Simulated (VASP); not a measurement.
# NdBi2S3 (P4/mmm) in VASP: further runs

The runs below take NdBi2S3 through relaxation of cell and atoms, single point, with PBE.

All numbers are computed with VASP 6.6.1; they aren't measurements. Logs are shortened: lines on timing, memory, paths and dates and some standing lists are left out, and cuts for length are marked.

## Step 1: The cell of the first run

The structure is tetragonal, space group P4/mmm (No. 123). The conventional cell has a = 4.294 Å, b = 4.294 Å, c = 9.526 Å, α = 90.00°, β = 90.00°, γ = 90.00°. Nd (site symmetry 4/mmm) has 4 S at 2.15 Å and 2 Bi at 2.42 Å within 2.8 Å. Bi (site symmetry 4mm) has 1 Nd at 2.42 Å and 4 S at 3.23 Å within 3.3 Å. Within 2.8 Å of S (site symmetry mmm) lie 2 Nd at 2.15 Å. Within 5.0 Å of S (site symmetry 4/mmm) lie 8 Bi at 3.84 Å and 4 S at 4.29 Å.

The cell was generated, and may not be a known phase.

## Step 2: Relaxation of cell and atoms, PBE

Input file INCAR:

```
SYSTEM = NdBi2S3
ALGO = Normal ; EDIFF = 1E-7
EDIFFG = -0.08 ; ENCUT = 500
GGA = PE ; GGA_COMPAT = .False.
IBRION = 2 ; ISIF = 3
ISMEAR = 0 ; LASPH = .True.
LCHARG = .False. ; LMAXMIX = 6
LREAL = .False. ; LWAVE = .False.
NELM = 200 ; NELMIN = 4
NSW = 36 ; PREC = Accurate
SIGMA = 0.2
```

Input file KPOINTS:

```
k-points
0
Gamma
  4 4 2
  0 0 0
```

Input file POSCAR:

```
NdBi2S3
1.0
    4.2942967200      0.0000000000      0.0000000000
    0.0000000000      4.2942967200      0.0000000000
    0.0000000000      0.0000000000      9.5259531600
Nd Bi S
1 2 3
Direct
    0.5000000000      0.5000000000      0.0000000000
    0.5000000000      0.5000000000      0.7461290500
    0.5000000000      0.5000000000      0.2538709500
    0.0000000000      0.5000000000      0.0000000000
    0.5000000000      0.0000000000      0.0000000000
    0.0000000000      0.0000000000      0.5000000000
```

Potentials or basis: VASP PAW PBE potentials, release 64 (Nd_3, Bi_d, S), 4f in core.

Run with:

```sh
$ cat potpaw_PBE.64/Nd_3/POTCAR potpaw_PBE.64/Bi_d/POTCAR potpaw_PBE.64/S/POTCAR > POTCAR
$ mpirun -np 1 vasp_std > vasp.out
```

OUTCAR:

```text
SYSTEM = NdBi2S3
   EDIFF = 1E-7
   EDIFFG = -0.08
   ENCUT = 500
   GGA = PE
   IBRION = 2
   ISIF = 3
   ISMEAR = 0
   LASPH = .True.
   LREAL = .False.
   NELM = 200
   NELMIN = 4
   NSW = 36
   PREC = Accurate

 ion  position               nearest neighbor table
   1  0.500  0.500  0.000-   4 2.15   5 2.15   5 2.15   4 2.15   2 2.42   3 2.42
   2  0.500  0.500  0.746-   1 2.42   4 3.23   5 3.23   5 3.23   4 3.23
   3  0.500  0.500  0.254-   1 2.42   4 3.23   5 3.23   5 3.23   4 3.23
   4  0.000  0.500  0.000-   1 2.15   1 2.15   3 3.23   2 3.23   2 3.23   3 3.23
   5  0.500  0.000  0.000-   1 2.15   1 2.15   3 3.23   2 3.23   2 3.23   3 3.23
   6  0.000  0.000  0.500-

  LATTYP: Found a simple tetragonal cell.
 ALAT       =     4.2942967200
 C/A-ratio  =     2.2182801472

  Lattice vectors:

 A1 = (   4.2942967200,   0.0000000000,   0.0000000000)
 A2 = (   0.0000000000,   4.2942967200,   0.0000000000)
 A3 = (   0.0000000000,   0.0000000000,   9.5259531600)

Analysis of symmetry for initial positions (statically):
=====================================================================
 Subroutine PRICEL returns:
 Original cell was already a primitive cell.

 Routine SETGRP: Setting up the symmetry group for a
 simple tetragonal supercell.

 Subroutine GETGRP returns: Found 16 space group operations
 (whereof 16 operations were pure point group operations)
 out of a pool of 16 trial point group operations.

The static configuration has the point symmetry D_4h.

Analysis of symmetry for dynamics (positions and initial velocities):
=====================================================================
 Subroutine PRICEL returns:
 Original cell was already a primitive cell.

 Routine SETGRP: Setting up the symmetry group for a
 simple tetragonal supercell.

 Subroutine GETGRP returns: Found 16 space group operations
 (whereof 16 operations were pure point group operations)
 out of a pool of 16 trial point group operations.

The dynamic configuration has the point symmetry D_4h.

 Subroutine INISYM returns: Found 16 space group operations
 (whereof 16 operations are pure point group operations),
 and found     1 'primitive' translations

----------------------------------------------------------------------------------------

                                     Primitive cell

  volume of cell :     175.6680

  direct lattice vectors                    reciprocal lattice vectors
     4.294296720  0.000000000  0.000000000     0.232867001  0.000000000  0.000000000
     0.000000000  4.294296720  0.000000000     0.000000000  0.232867001  0.000000000
     0.000000000  0.000000000  9.525953160     0.000000000  0.000000000  0.104976372

  length of vectors
     4.294296720  4.294296720  9.525953160     0.232867001  0.232867001  0.104976372

  position of ions in fractional coordinates (direct lattice)
     0.500000000  0.500000000  0.000000000
     0.500000000  0.500000000  0.746129050
     0.500000000  0.500000000  0.253870950
     0.000000000  0.500000000  0.000000000
     0.500000000  0.000000000  0.000000000
     0.000000000  0.000000000  0.500000000

  ion indices of the primitive-cell ions
   primitive index   ion index
                 1           1
                 2           2
                 3           3
                 4           4
                 5           5
                 6           6

----------------------------------------------------------------------------------------

 KPOINTS: k-points

Automatic generation of k-mesh.
 Grid dimensions read from file:
 generate k-points for:    4    4    2

 Generating k-lattice:

  Cartesian coordinates                     Fractional coordinates (reciprocal lattice)
     0.058216750  0.000000000  0.000000000     0.250000000  0.000000000  0.000000000
     0.000000000  0.058216750  0.000000000     0.000000000  0.250000000  0.000000000
     0.000000000  0.000000000  0.052488186     0.000000000  0.000000000  0.500000000

  Length of vectors
     0.058216750  0.058216750  0.052488186

  Shift w.r.t. Gamma in fractional coordinates (k-lattice)
     0.000000000  0.000000000  0.000000000

 Subroutine IBZKPT returns following result:
 ===========================================

 Found     12 irreducible k-points:

 Following reciprocal coordinates:
            Coordinates               Weight
  0.000000  0.000000  0.000000      1.000000
  0.250000  0.000000  0.000000      4.000000
  0.500000  0.000000  0.000000      2.000000
  0.250000  0.250000  0.000000      4.000000
  0.500000  0.250000  0.000000      4.000000
  0.500000  0.500000  0.000000      1.000000
  0.000000  0.000000  0.500000      1.000000
  0.250000  0.000000  0.500000      4.000000
  0.500000  0.000000  0.500000      2.000000
  0.250000  0.250000  0.500000      4.000000
  0.500000  0.250000  0.500000      4.000000
  0.500000  0.500000  0.500000      1.000000
   k-points           NKPTS =     12   k-points in BZ     NKDIM =     12   number of bands    NBANDS=     35
   number of dos      NEDOS =    301   number of ions     NIONS =      6
   total plane-waves  NPLWV =  71680
   dimension x,y,z NGX =    32 NGY =   32 NGZ =   70
   dimension x,y,z NGXF=    64 NGYF=   64 NGZF=  140
   ions per type =               1   2   3
   NGX,Y,Z   is equivalent  to a cutoff of  12.39, 12.39, 12.22 a.u.
   NGXF,Y,Z  is equivalent  to a cutoff of  24.78, 24.78, 24.43 a.u.
 SYSTEM =  NdBi2S3
   PREC   = accura    normal or accurate (medium, high low for compatibility)
   ISTART =      0    job   : 0-new  1-cont  2-samecut
   ICHARG =      2    charge: 1-file 2-atom 10-const
   ISPIN  =      1    spin polarized calculation?
   LNONCOLLINEAR =      F non collinear calculations
   LSORBIT =      F    spin-orbit coupling
   LASPH  =      T    aspherical Exc in radial PAW
   ENCUT  =  500.0 eV  36.75 Ry    6.06 a.u.   7.83  7.83 17.37*2*pi/ulx,y,z
   NELM   =    200;   NELMIN=  4; NELMDL= -5     # of ELM steps
   EDIFF  = 0.1E-06   stopping-criterion for ELM
   LREAL  =      F    real-space projection
   EDIFFG = -.8E-01   stopping-criterion for IOM
   NSW    =     36    number of steps for IOM
   IBRION =      2    ionic relax: 0-MD 1-quasi-New 2-CG
   NFREE  =      1    steps in history (QN), initial steepest desc. (CG)
   ISIF   =      3    stress and relaxation
   ISYM   =      2    0-nonsym 1-usesym 2-fastsym
   POTIM  = 0.5000    time-step for ionic-motion
   TEBEG  =    0.0;   TEEND  =   0.0 temperature during run
   PSTRESS=    0.0 pullay stress
   NELECT =      59.0000    total number of electrons
   NUPDOWN=      -1.0000    fix difference up-down
   EMIN   =  10.00;   EMAX   =-10.00  energy-range for DOS
   EFERMI =   0.00;   METHOD = LEGACY
   ISMEAR =     0;   SIGMA  =   0.20  broadening in eV -4-tet -1-fermi 0-gaus
   EFERMI_NEDOS =   21; number of points for ismear=-14 and -15
   IALGO  =     38    algorithm
   IMIX   =      4    mixing-type and parameters
     AMIX     =   0.40;   BMIX     =  1.00
     AMIX_MAG =   1.60;   BMIX_MAG =  1.00
  volume/ion in A,a.u.               =      29.28       197.58
  Fermi-wavevector in a.u.,A,eV,Ry     =   1.137963  2.150437 17.618985  1.294959
  Thomas-Fermi vector in A             =   2.274667
   LORBIT       =      0    0 simple, 1 ext, 2 COOP (PROOUT), +10 PAW based schemes
   GGA     = PE    functional components
   LHFCALC =     F    Hartree Fock is set to
   AEXX    =    0.0000 exact exchange contribution
   IVDW    =     0    specifies the selected vdW correction
   LEPSILON=     F    determine dielectric tensor
   LRPA    =     F    only Hartree local field effects (RPA)
 conjugate gradient relaxation of ions
 non-spin polarized calculation
 Gauss-broadening in eV      SIGMA  =   0.20
  energy-cutoff  :      500.00
  volume of cell :      175.67
 maximum number of plane-waves:      4478
 NGX is ok and might be reduce to    32

--------------------------------------- Ionic step        1  -------------------------------------------

 number of electron      59.0000016 magnetization

 Free energy of the ion-electron system (eV)
  ---------------------------------------------------
  ext. energy  EPLUGINS =         0.00000000
  ---------------------------------------------------
  free energy    TOTEN  =        -9.91901848 eV

  energy without entropy =       -9.82285793  energy(sigma->0) =       -9.87093821

------------------------ aborting loop because EDIFF is reached ----------------------------------------

  FORCE on cell =-STRESS in cart. coord.  units (eV):
  Direction    XX          YY          ZZ          XY          YZ          ZX
  --------------------------------------------------------------------------------------
  -------------------------------------------------------------------------------------
  Total       38.8444002     38.8444002     37.4868004      0.0000000     -0.0000000      0.0000000
  in kB      354.2798584    354.2798584    341.8978860      0.0000000     -0.0000000      0.0000000
  external PRESSURE =     350.1525343 kB  Pullay stress =       0.0000000 kB
[... 101 lines left out ...]
  FREE ENERGIE OF THE ION-ELECTRON SYSTEM (eV)
  ---------------------------------------------------
  free  energy   TOTEN  =       -20.1708879847 eV

  energy  without entropy=      -19.9304762431  energy(sigma->0) =      -20.05068211

 E-fermi :  -0.0628     XC(G=0):  -6.9212

 val. band max:       -0.0722471474   @ k =   0.5000   0.2500   0.5000
 cond. band min:      -0.0556119231   @ k =   0.2500   0.0000   0.0000
 fundamental gap:      0.0166352243
 Fermi energy:        -0.0628115810

 k-point     1 :       0.0000    0.0000    0.0000
  band No.  band energies     occupation
      1     -36.4717      2.00000
      2     -23.1850      2.00000
      3     -23.1848      2.00000
      4     -23.1819      2.00000
      5     -23.1817      2.00000
      6     -23.0149      2.00000
[... 445 lines left out ...]
     34       0.7648      0.00000
     35       4.7840      0.00000

 E-fermi :   4.8231     XC(G=0):  -9.5377

 val. band max:        4.7923473523   @ k =   0.2500   0.0000   0.0000
 cond. band min:       4.8236223744   @ k =   0.5000   0.2500   0.0000
 fundamental gap:      0.0312750221
 Fermi energy:         4.8231442904

 k-point     1 :       0.0000    0.0000    0.0000
  band No.  band energies     occupation
      1     -32.2415      2.00000
      2     -30.9922      2.00000
      3     -29.1100      2.00000
      4     -29.1100      2.00000
      5     -22.9620      2.00000
      6     -22.9490      2.00000
[... 445 lines left out ...]
     34       9.8694      0.00000
     35       9.8694      0.00000

[... ionic steps 4 to 28 ...]

--------------------------------------- Ionic step       29  -------------------------------------------

 number of electron      59.0000034 magnetization

------------------------ aborting loop because EDIFF is reached ----------------------------------------

  FORCE on cell =-STRESS in cart. coord.  units (eV):
  Direction    XX          YY          ZZ          XY          YZ          ZX
  --------------------------------------------------------------------------------------
  -------------------------------------------------------------------------------------
  Total        0.4161352      0.4161352      0.3353676      0.0000000      0.0000000     -0.0000000
  in kB        2.5732369      2.5732369      2.0737974      0.0000000      0.0000000     -0.0000000
  external PRESSURE =       2.4067571 kB  Pullay stress =       0.0000000 kB
[... 65 lines left out ...]
  energy  without entropy=      -23.1774262763  energy(sigma->0) =      -23.24561998

--------------------------------------- Ionic step       31  -------------------------------------------

 number of electron      59.0000052 magnetization

 Free energy of the ion-electron system (eV)
  ---------------------------------------------------
  ext. energy  EPLUGINS =         0.00000000
  ---------------------------------------------------
  free energy    TOTEN  =       -23.31580452 eV

  energy without entropy =      -23.17916378  energy(sigma->0) =      -23.24748415

 E-fermi :   0.8341     XC(G=0):  -7.3365

 val. band max:        0.7718630755   @ k =   0.2500   0.0000   0.5000
 cond. band min:       0.8360691216   @ k =   0.5000   0.2500   0.0000
 fundamental gap:      0.0642060461
 Fermi energy:         0.8341030054

 k-point     1 :       0.0000    0.0000    0.0000
  band No.  band energies     occupation
      1     -36.1248      2.00000
      2     -22.6649      2.00000
      3     -22.4062      2.00000
      4     -22.4062      2.00000
      5     -22.3837      2.00000
      6     -22.3761      2.00000
[... 478 lines left out ...]
  FREE ENERGIE OF THE ION-ELECTRON SYSTEM (eV)
  ---------------------------------------------------
  free  energy   TOTEN  =       -23.3158045221 eV

  energy  without entropy=      -23.1791637811  energy(sigma->0) =      -23.24748415

 reached required accuracy - stopping structural energy minimisation
```

Wall time 32 min (1 thread of AMD EPYC 7R13 (Zen 3), shared host); peak memory 0.28 GiB.

Results:

| Item | Value |
| --- | --- |
| Free energy | -23.3158 eV |
| Relaxed volume | 43.62 Å³/atom |
| Relaxed cell | a = 5.199 Å, b = 5.199 Å, c = 9.683 Å, α = 90.00°, β = 90.00°, γ = 90.00° |
| Space group after relaxing (to 0.1 Å) | P4/mmm (No. 123) |
| Pressure after relaxing | 0.0 GPa |
| Largest force after relaxing | 0.074 eV/Å |
| Band gap on the k mesh | zero (an odd number of electrons rules out a gap without spin polarisation) |

Forces in eV/Å, atoms in the order of the input:
```
Nd   0.000  0.000  0.000
Bi   0.000  0.000 -0.074
Bi   0.000  0.000  0.074
S    0.000  0.000  0.000
S    0.000  0.000  0.000
S    0.000  0.000  0.000
```

Stress tensor (GPa, compression positive):
```
-0.05  0.00  0.00
 0.00 -0.05  0.00
 0.00  0.00  0.18
```

Final structure:
```
CELL_PARAMETERS angstrom
5.19921 0.00000 0.00000
0.00000 5.19921 0.00000
0.00000 0.00000 9.68272
ATOMIC_POSITIONS crystal
Nd 0.50000 0.50000 0.00000
Bi 0.50000 0.50000 0.63996
Bi 0.50000 0.50000 0.36004
S 0.00000 0.50000 0.00000
S 0.50000 0.00000 0.00000
S 0.00000 0.00000 0.50000
```

Caveat: the k points lie up to 0.32 Å⁻¹ apart in the final cell, too coarse for converged energies and pressures of a metal; the volume moved by over 15 % at a fixed basis, so the end points are rough; spin-orbit coupling is left out, which moves the levels of the heavy elements; the 4f electrons are frozen in the core, so they carry no moment and show no levels; an odd number of electrons without spin polarisation forces a metal; a magnetic or distorted state may lie lower; the run has no spin polarisation; the relaxation stopped at a loose force limit of 0.08 eV/Å, so its end isn't a converged minimum.

(Continued in part 2 of 2.)

The gap in the log of VASP goes by the Fermi energy; the results here count the filled bands.